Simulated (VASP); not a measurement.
Input of a VASP 6.6.1 run:

File INCAR:

```
PREC     = Accurate       # precision mode
ENCUT    = 600            # plane-wave cutoff, eV
EDIFF    = 1E-6           # SCF threshold, eV
ISMEAR   = 0              # smearing method
SIGMA    = 0.2            # smearing width, eV
LREAL    = False          # projectors in reciprocal space
LASPH    = True           # aspherical terms in the spheres
NELM     = 120            # most SCF steps
ALGO     = Normal         # electronic algorithm
ISIF     = 2              # what is computed and relaxed
LWAVE    = False          # write WAVECAR
LCHARG   = True           # write CHGCAR
GGA      = PE             # functional
LELF     = True           # ELF
LVHAR    = True         
NBANDS   = 32             # bands
GGA_COMPAT= False
```

KPOINTS

```
Automatic mesh
0
Gamma
  4 4 3
```

The input POSCAR:

```
In2Sb3O
1.0
    6.1523328714     -0.0000000033      0.0000000000
   -3.0761664329      5.3280765609      0.0000000000
    0.0000000000      0.0000000000      7.0016767356
In Sb O
2 3 1
Direct
    0.0000000000      0.0000000000      0.7162477929
    0.0000000000      0.0000000000      0.2837522071
    0.5000000000      0.0000000000      0.5000000000
    0.0000000000      0.5000000000      0.5000000000
    0.5000000000      0.5000000000      0.5000000000
    0.0000000000      0.0000000000      0.0000000000
```

Potentials or basis: VASP PAW PBE potentials, release 64 (In_d, Sb, O).

Run with:

```console
$ cat potpaw_PBE.64/In_d/POTCAR potpaw_PBE.64/Sb/POTCAR potpaw_PBE.64/O/POTCAR > POTCAR
$ mpirun -np 1 vasp_std > vasp.out
```

Question: Predict the band gap on the k mesh.

Answer: Zero (an odd number of electrons rules out a gap without spin polarisation).

Question: Estimate the pressure.

Answer: 0.5 GPa.

Question: What does it give for the largest force?

Answer: 0.058 eV/Å.

Stress tensor (GPa, compression positive):
```
0.41 0.00 0.00
0.00 0.41 0.00
0.00 0.00 0.62
```

Caveat: spin-orbit coupling is left out, which moves the levels of the heavy elements; an odd number of electrons without spin polarisation forces a metal; a magnetic or distorted state may lie lower.

The PBE single point behind this (6 atoms in its input) needed 80 s on one MPI rank of Intel Xeon 8481C. The host was shared, so the time is rough.
